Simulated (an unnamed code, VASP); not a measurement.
## One calculation of CuO, two programs

```
CELL_PARAMETERS angstrom
1.95032 -2.10959 0.00000
1.95032 2.10959 0.00000
0.00000 0.00000 5.05068
ATOMIC_POSITIONS crystal
Cu 0.50000 0.00000 0.00000
Cu 0.00000 0.50000 0.50000
O 0.50000 0.50000 0.25000
O 0.50000 0.50000 0.75000
```

Alike in both runs: task single point; functional LDA; k mesh 9 × 9 × 5; occupations fermi-dirac, width 0.05 eV; no spin polarisation.

|  | VASP | unnamed code |
| --- | --- | --- |
| version | VASP 6.6.1 | unnamed code |
| potentials or method | VASP PAW LDA potentials, release 64 (Cu_sv_GW, O) | unnamed-code PAW |
| plane-wave cutoff (eV) | 820 | 420 |
| valence electrons in the cell | 50 | 50 |

```tsv
	VASP	unnamed code	unnamed code less VASP
gap on the k mesh at the Fermi level (eV)	none	none	-
pressure (GPa)	-2.6	-2.4	+0.13
traceless stress, the component that is largest in VASP (GPa)	-0.72	-0.66	+0.063
```

LDA's correlation is that of Perdew and Zunger in VASP and of Perdew and Wang (1992) in the unnamed code. A gap of «none» marks a metal or a gap that the smearing closes.

Time and hardware:

- unnamed code: 2.2 s of wall time on 2 threads of an Arm Neoverse V2, started by `dft run input.yaml --threads 2 --pin off --max-ram 5632MiB --backend cpu --events-out ev --progress --plain --runs-dir out`.

Each time is that of a single run on a shared host, so it is rough. A run may also have computed things that aren't shown. The unnamed code was a development build.
